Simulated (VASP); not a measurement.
# Si4C5 in VASP: single point with PBE

Aim: the single point of Si4C5 with PBE.

All numbers are computed with VASP 6.6.1; they aren't measurements. Logs are shortened: lines on timing, memory, paths and dates and some standing lists are left out, and cuts for length are marked.

**1. The cell of the first run**

The cell holds a slab with vacuum, 9 atoms: a = 3.097 Å, b = 4.379 Å, c = 20.133 Å, α = 90.00°, β = 90.00°, γ = 90.00°.

**2. Single point, PBE, collinear spin**

Contents of INCAR:

```
PREC = Accurate
ENCUT = 520
EDIFF = 1E-6
ISMEAR = 0
SIGMA = 0.05
LREAL = F
LASPH = T
NELM = 150
ALGO = Normal
ISIF = 2
LWAVE = F
LCHARG = F
ISPIN = 2
MAGMOM = 0 0 0 0 0 0 0 0 2
LORBIT = 11
LDIPOL = T
IDIPOL = 3
DIPOL = 0.5 0.5 0.329
GGA = PE
NBANDS = 32
```

Contents of KPOINTS:

```
Automatic mesh
0
Gamma
  9 6 1
```

Contents of POSCAR:

```
Si4C5
1.0
    3.0967389835      0.0000000000      0.0000000000
    0.0000000000      4.3794502696      0.0000000000
    0.0000000000      0.0000000000     20.1332068409
Si C
4 5
Direct
    0.5000000000      0.5000000000      0.1986767449
    0.0000000000      0.0000000000      0.2755829975
    0.5000000000      0.4971399929      0.3554907356
    0.0000000000      0.9498903522      0.4168952508
    0.0000000000      0.2500000000      0.1986767449
    0.5000000000      0.7500000000      0.2755829975
    0.0000000000      0.2559423736      0.3541649052
    0.5000000000      0.7547379257      0.4288043583
    0.5000000000      1.2547379257      0.4569810570
```

Potentials or basis: VASP PAW PBE potentials, release 64 (Si, C).

Started as:

```console
cat potpaw_PBE.64/Si/POTCAR potpaw_PBE.64/C/POTCAR > POTCAR
mpirun -np 1 vasp_std > vasp.out
```

OUTCAR:

```text
PREC = Accurate
   ENCUT = 520
   EDIFF = 1E-6
   ISMEAR = 0
   LREAL = F
   LASPH = T
   NELM = 150
   ISIF = 2
   ISPIN = 2
   LORBIT = 11
   GGA = PE

 ion  position               nearest neighbor table
   1  0.500  0.500  0.199-   6 1.90   5 1.90   5 1.90   2 3.10   2 3.10   2 3.10   2 3.10
   2  0.000  0.000  0.276-   5 1.90   6 1.90   6 1.90   7 1.94   4 2.85   1 3.10   1 3.10   1 3.10
                             1 3.10   3 3.12   3 3.12   3 3.14   3 3.14
   3  0.500  0.497  0.355-   8 1.86   7 1.87   7 1.87   6 1.95   9 2.30   4 2.80   4 2.80   4 3.11
                             4 3.11   2 3.12   2 3.12   2 3.14   2 3.14
   4  0.000  0.950  0.417-   8 1.78   8 1.78   7 1.84   9 2.20   9 2.20   3 2.80   3 2.80   2 2.85
                             3 3.11   3 3.11
   5  0.000  0.250  0.199-   2 1.90   1 1.90   1 1.90
   6  0.500  0.750  0.276-   1 1.90   2 1.90   2 1.90   3 1.95
   7  0.000  0.256  0.354-   4 1.84   3 1.87   3 1.87   2 1.94
   8  0.500  0.755  0.429-   4 1.78   4 1.78   3 1.86
   9  0.500  0.255  0.457-   4 2.20   4 2.20   3 2.30

  LATTYP: Found a simple orthorhombic cell.
 ALAT       =     3.0967389835
 B/A-ratio  =     1.4142135624
 C/A-ratio  =     6.5014219630

  Lattice vectors:

 A1 = (   3.0967389835,   0.0000000000,   0.0000000000)
 A2 = (   0.0000000000,   4.3794502696,   0.0000000000)
 A3 = (   0.0000000000,   0.0000000000,  20.1332068409)

Analysis of symmetry for initial positions (statically):
=====================================================================
 Subroutine PRICEL returns:
 Original cell was already a primitive cell.

 Routine SETGRP: Setting up the symmetry group for a
 simple orthorhombic supercell.

 Subroutine GETGRP returns: Found  2 space group operations
 (whereof  2 operations were pure point group operations)
 out of a pool of  8 trial point group operations.

The static configuration has the point symmetry C_1h.

Analysis of symmetry for dynamics (positions and initial velocities):
=====================================================================
 Subroutine PRICEL returns:
 Original cell was already a primitive cell.

 Routine SETGRP: Setting up the symmetry group for a
 simple orthorhombic supercell.

 Subroutine GETGRP returns: Found  2 space group operations
 (whereof  2 operations were pure point group operations)
 out of a pool of  8 trial point group operations.

The dynamic configuration has the point symmetry C_1h.

Analysis of structural, dynamic, and magnetic symmetry:
=====================================================================
 Subroutine PRICEL returns:
 Original cell was already a primitive cell.

 Routine SETGRP: Setting up the symmetry group for a
 simple orthorhombic supercell.

 Subroutine GETGRP returns: Found  2 space group operations
 (whereof  2 operations were pure point group operations)
 out of a pool of  8 trial point group operations.

The overall configuration has the point symmetry C_1h.

 Subroutine INISYM returns: Found  2 space group operations
 (whereof  2 operations are pure point group operations),
 and found     1 'primitive' translations

----------------------------------------------------------------------------------------

                                     Primitive cell

  volume of cell :     273.0468

  direct lattice vectors                    reciprocal lattice vectors
     3.096738983  0.000000000  0.000000000     0.322920338  0.000000000  0.000000000
     0.000000000  4.379450270  0.000000000     0.000000000  0.228339161  0.000000000
     0.000000000  0.000000000 20.133206841     0.000000000  0.000000000  0.049669186

  length of vectors
     3.096738983  4.379450270 20.133206841     0.322920338  0.228339161  0.049669186

  position of ions in fractional coordinates (direct lattice)
     0.500000000  0.500000000  0.198676745
     0.000000000  0.000000000  0.275582998
     0.500000000  0.497139993  0.355490736
     0.000000000  0.949890352  0.416895251
[... 75 lines left out ...]
   PREC   = accura    normal or accurate (medium, high low for compatibility)
   ISTART =      0    job   : 0-new  1-cont  2-samecut
   ICHARG =      2    charge: 1-file 2-atom 10-const
   ISPIN  =      2    spin polarized calculation?
   LNONCOLLINEAR =      F non collinear calculations
   LSORBIT =      F    spin-orbit coupling
   LASPH  =      T    aspherical Exc in radial PAW
   ENCUT  =  520.0 eV  38.22 Ry    6.18 a.u.   5.76  8.14 37.43*2*pi/ulx,y,z
   NELM   =    150;   NELMIN=  2; NELMDL= -5     # of ELM steps
   EDIFF  = 0.1E-05   stopping-criterion for ELM
   LREAL  =      F    real-space projection
   EDIFFG = 0.1E-04   stopping-criterion for IOM
   NSW    =      0    number of steps for IOM
   IBRION =     -1    ionic relax: 0-MD 1-quasi-New 2-CG
   NFREE  =      0    steps in history (QN), initial steepest desc. (CG)
   ISIF   =      2    stress and relaxation
   ISYM   =      2    0-nonsym 1-usesym 2-fastsym
   POTIM  = 0.5000    time-step for ionic-motion
   TEBEG  =    0.0;   TEEND  =   0.0 temperature during run
   PSTRESS=    0.0 pullay stress
   NELECT =      36.0000    total number of electrons
   NUPDOWN=      -1.0000    fix difference up-down
   EMIN   =  10.00;   EMAX   =-10.00  energy-range for DOS
   EFERMI =   0.00;   METHOD = LEGACY
   ISMEAR =     0;   SIGMA  =   0.05  broadening in eV -4-tet -1-fermi 0-gaus
   EFERMI_NEDOS =   21; number of points for ismear=-14 and -15
   IALGO  =     38    algorithm
   IMIX   =      4    mixing-type and parameters
     AMIX     =   0.40;   BMIX     =  1.00
     AMIX_MAG =   1.60;   BMIX_MAG =  1.00
  volume/ion in A,a.u.               =      30.34       204.73
  Fermi-wavevector in a.u.,A,eV,Ry     =   0.833227  1.574571  9.446077  0.694267
  Thomas-Fermi vector in A             =   1.946415
   LORBIT       =     11    0 simple, 1 ext, 2 COOP (PROOUT), +10 PAW based schemes
   GGA     = PE    functional components
   LHFCALC =     F    Hartree Fock is set to
   AEXX    =    0.0000 exact exchange contribution
   IVDW    =     0    specifies the selected vdW correction
   LEPSILON=     F    determine dielectric tensor
   LRPA    =     F    only Hartree local field effects (RPA)
 spin polarized calculation
 Gauss-broadening in eV      SIGMA  =   0.05
  energy-cutoff  :      520.00
  volume of cell :      273.05
 maximum number of plane-waves:      7424
 NGX is ok and might be reduce to    24

 dipolmoment           0.000000      0.000000     -0.032784 electrons x Angstroem

 number of electron      35.9999996 magnetization       0.6410542

 dipolmoment           0.000000      0.000000      0.072003 electrons x Angstroem

 Free energy of the ion-electron system (eV)
  ---------------------------------------------------
  ext. energy  EPLUGINS =         0.00000000
  ---------------------------------------------------
  free energy    TOTEN  =       -58.61307646 eV

  energy without entropy =      -58.61022826  energy(sigma->0) =      -58.61165236

 E-fermi :  -0.6744     XC(G=0):  -4.6464

 val. band max:       -0.6880620653   @ k =   0.1111   0.5000   0.0000
 cond. band min:      -0.6478530409   @ k =   0.3333   0.3333   0.0000
 fundamental gap:      0.0402090244
 Fermi energy:        -0.6744249300

 spin component 1

 k-point     1 :       0.0000    0.0000    0.0000
  band No.  band energies     occupation
      1     -16.9626      1.00000
      2     -15.0626      1.00000
      3     -12.7640      1.00000
      4     -11.8250      1.00000
      5     -10.3283      1.00000
      6      -9.1923      1.00000
[... 649 lines left out ...]
     29       6.8687      0.00000
     30       7.2517      0.00000
 Fermi energy:        -0.6744249300

 spin component 2

 k-point     1 :       0.0000    0.0000    0.0000
  band No.  band energies     occupation
      1     -16.8746      1.00000
      2     -15.0166      1.00000
      3     -12.7244      1.00000
      4     -11.7896      1.00000
      5     -10.0267      1.00000
      6      -9.0786      1.00000
[... 649 lines left out ...]
     29       6.9118      0.00000
     30       7.2815      0.00000
 [bands above 30 left out]

------------------------ aborting loop because EDIFF is reached ----------------------------------------

 vacuum level on the upper side and lower side of the slab       (xc-potential included)         0.468        -0.467

  FORCE on cell =-STRESS in cart. coord.  units (eV):
  Direction    XX          YY          ZZ          XY          YZ          ZX
  --------------------------------------------------------------------------------------
  -------------------------------------------------------------------------------------
  Total        0.7198773     -4.2503355      1.9586147      0.0000000      1.6369825      0.0000000
  in kB        4.2240777    -24.9400108     11.4927095      0.0000000      9.6054445      0.0000000
  external PRESSURE =      -3.0744079 kB  Pullay stress =       0.0000000 kB

 VOLUME and BASIS-vectors are now :
 -----------------------------------------------------------------------------
  energy-cutoff  :      520.00
  volume of cell :      273.05
      direct lattice vectors                 reciprocal lattice vectors
     3.096738983  0.000000000  0.000000000     0.322920338  0.000000000  0.000000000
     0.000000000  4.379450270  0.000000000     0.000000000  0.228339161  0.000000000
     0.000000000  0.000000000 20.133206841     0.000000000  0.000000000  0.049669186

 POSITION                                       TOTAL-FORCE (eV/Angst)
 -----------------------------------------------------------------------------------
      1.54837      2.18973      4.00000         0.000000     -2.722503      1.733412
      0.00000      0.00000      5.54837         0.000000      0.630447     -1.132117
      1.54837      2.17720      7.15717         0.000000     -0.717643     -0.695560
      0.00000      4.16000      8.39344         0.000000      2.778469      2.714102
      0.00000      1.09486      4.00000         0.000000      1.822918     -0.395075
      1.54837      3.28459      5.54837         0.000000      0.647338     -0.195021
      0.00000      1.12089      7.13048         0.000000     -0.427168     -2.321958
      1.54837      3.30534      8.63321         0.000000     -2.674149     -0.118255
      1.54837      1.11561      9.20049         0.000000      0.662292      0.410472
 -----------------------------------------------------------------------------------
    total drift:                                0.000000     -0.000056      0.000094

  FREE ENERGIE OF THE ION-ELECTRON SYSTEM (eV)
  ---------------------------------------------------
  free  energy   TOTEN  =       -58.6130764602 eV

  energy  without entropy=      -58.6102282625  energy(sigma->0) =      -58.61165236

 vacuum level on the upper side and lower side of the slab         5.110         4.149

 total charge

# of ion       s       p       d       tot
------------------------------------------
    1        0.752   0.845   0.000   1.597
    2        0.709   0.922   0.000   1.631
    3        0.704   0.952   0.000   1.657
    4        0.710   0.978   0.000   1.688
    5        0.862   1.524   0.000   2.385
    6        0.851   1.644   0.000   2.495
    7        0.859   1.679   0.000   2.538
    8        0.882   1.606   0.000   2.489
    9        1.030   1.069   0.000   2.099
--------------------------------------------------
tot          7.359  11.219   0.000  18.579

 magnetization (x)

# of ion       s       p       d       tot
------------------------------------------
    1        0.002   0.005   0.000   0.007
    2        0.002   0.003   0.000   0.005
    3        0.000   0.001   0.000   0.001
    4        0.001  -0.003   0.000  -0.002
    5       -0.001  -0.019   0.000  -0.020
    6        0.003   0.008   0.000   0.011
    7        0.005   0.024   0.000   0.029
    8        0.000  -0.006   0.000  -0.005
    9        0.016   0.280   0.000   0.296
--------------------------------------------------
tot          0.029   0.293   0.000   0.322
```

Run time: 18 min. Hardware: 1 thread of AMD EPYC (Zen 3), shared host; peak memory 0.56 GiB.

Results:

| Item | Value |
| --- | --- |
| Free energy | -58.6131 eV |
| Largest force | 3.884 eV/Å |
| Net moment | 0.64 μB per cell |
| Site moments | Si +0.01, +0.00, -0.00 (each value once); C -0.02, +0.01, +0.03, -0.01, +0.30 μB |
| Valence electrons inside the program's atomic spheres | Si 1.60, 1.63, 1.66, 1.69; C 2.38, 2.50, 2.54, 2.49, 2.10 |

Forces in eV/Å, atoms in the order of the input:
```
Si   0.000 -2.723  1.733
Si   0.000  0.630 -1.132
Si   0.000 -0.718 -0.696
Si   0.000  2.778  2.714
C    0.000  1.823 -0.395
C    0.000  0.647 -0.195
C    0.000 -0.427 -2.322
C    0.000 -2.674 -0.118
C    0.000  0.662  0.410
```

Levels at points of the mesh, in eV from the Fermi level:
Spin up:
```csv
k point,band 16,band 17,band 18,band 19,band 20,band 21
"(0.00, 0.00, 0.00)",-1.26,-0.87,-0.47,0.83,1.04,2.40
"(0.00, 0.50, 0.00)",-1.49,-0.66,0.08,0.42,0.48,0.88
```
Spin down:
```tsv
k point	band 14	band 15	band 16	band 17	band 18	band 19	band 20	band 21	band 22	band 23
(0.00, 0.00, 0.00)	-1.75	-1.74	-0.94	-0.86	-0.02	1.09	1.13	2.63	2.93	3.57
(0.00, 0.50, 0.00)	-2.32	-1.57	-1.50	-0.67	0.45	0.77	0.91	1.19	3.67	4.26
```

Caveat: a moment this small can come from the mesh or the smearing.
